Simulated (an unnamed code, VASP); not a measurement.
## Te2Mo in VASP and in the unnamed code

```
Mo Te
1.0
     3.50460    0.00000    0.00000
    -1.75230    3.03507    0.00000
     0.00000    0.00000   32.00000
Mo Te
1 2
Direct
  0.00000 0.00000 0.50000
  0.33333 0.66667 0.55677
  0.33333 0.66667 0.44323
```

Alike in both runs: functional PBE; dispersion D3(BJ); k mesh 9 × 9 × 1; occupations gaussian, width 0.02 eV; no spin polarisation.

The unnamed code relaxed the structure, and its values are those at the end. VASP's run is a single point on that final structure, the one shown.

```csv
,VASP,unnamed code
version,VASP 6.6.1,unnamed code
potentials or method,"VASP PAW PBE potentials, release 64 (Mo_sv, Te), cutoff 400 eV","scalar-relativistic, plane waves, PAW"
valence electrons in the cell,26,46
```

```tsv
	VASP	unnamed code	unnamed code less VASP
gap on the k mesh at the Fermi level (eV)	1.19	1.19	+0.001
least direct gap on the mesh (eV)	1.19	1.19	+0.001
rms of the force components (eV/Å)	0.007	0.000	-0.0071
```

VASP's potentials hold 26 valence electrons a cell and the unnamed code's 46, so a difference there can come from the potentials and not from the codes. The unnamed code's warnings: dispersion switch in reach, relaxed geometry near dispersion switch.

Spin-orbit coupling is off throughout.

How long it took:

|  | VASP | unnamed code |
| --- | --- | --- |
| wall time | not given | 100 s |
| run on | 1 core | 1 thread |
| processor | AMD EPYC 9R45 (Zen 5) | Arm Neoverse V2 |
| launch command | `mpirun -np 1 vasp_std > vasp.out` | `dft run input.yaml --threads 1 --pin off --max-ram 3072MiB --backend cpu --events-out ev --progress --plain --runs-dir out` |

Each time is that of a single run on a host shared with other jobs, which can slow it. The unnamed code's time covers its whole relaxation, of 7 steps. The unnamed code was a development build.
